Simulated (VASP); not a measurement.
Write the native input for VASP 6.6.1 that does the following.

```yaml
Task: single point
Functional: LDA
Potentials_or_basis: VASP PAW LDA potentials, release 64 (Cr_pv)
Cutoff: 500 eV
k_mesh: 8 × 8 × 8
Occupations: fermi-dirac, width 0.1 eV
Spin: no spin polarisation
Dipole_correction: no
Further_INCAR_settings: ALGO = Normal; EDIFF = 1e-06; NBANDS = 12
```

The structure of Cr lies in POSCAR:

```
Cr
1.0
   -1.3942485114      1.3942485114      1.3942485114
    1.3942485114     -1.3942485114      1.3942485114
    1.3942485114      1.3942485114     -1.3942485114
Cr
1
Direct
    0.0000000000      0.0000000000      0.0000000000
```

One way to write it, as run:

INCAR

```
  PREC = Accurate
  ENCUT = 500
  EDIFF = 1E-6
  ISMEAR = -1
  SIGMA = 0.1
  LREAL = False
  LASPH = True
  NELM = 120
  ALGO = Normal
  ISIF = 2
  LWAVE = False
  LCHARG = True
  LELF = True
  LVHAR = True
  NBANDS = 12
  GGA_COMPAT = False
```

KPOINTS

```
Automatic mesh
0
Gamma
  8 8 8
```

Potentials or basis: VASP PAW LDA potentials, release 64 (Cr_pv).

The run is started by

```bash
$ cat potpaw_LDA.64/Cr_pv/POTCAR > POTCAR
$ mpirun -np 1 vasp_std > vasp.out
```

It gave:

```json
{
 "Pressure": "0.8 GPa",
 "Band gap on the k mesh": "zero (band 6 reaches 14.41 eV, above the bottom of band 7 at 10.71 eV)"
}
```

Caveat: the k points lie up to 0.40 Å⁻¹ apart; the run has no spin polarisation.

Wall time 6.2 s on 1 thread of Intel Xeon 8259CL, with other jobs on the host, peak memory 0.11 GiB.
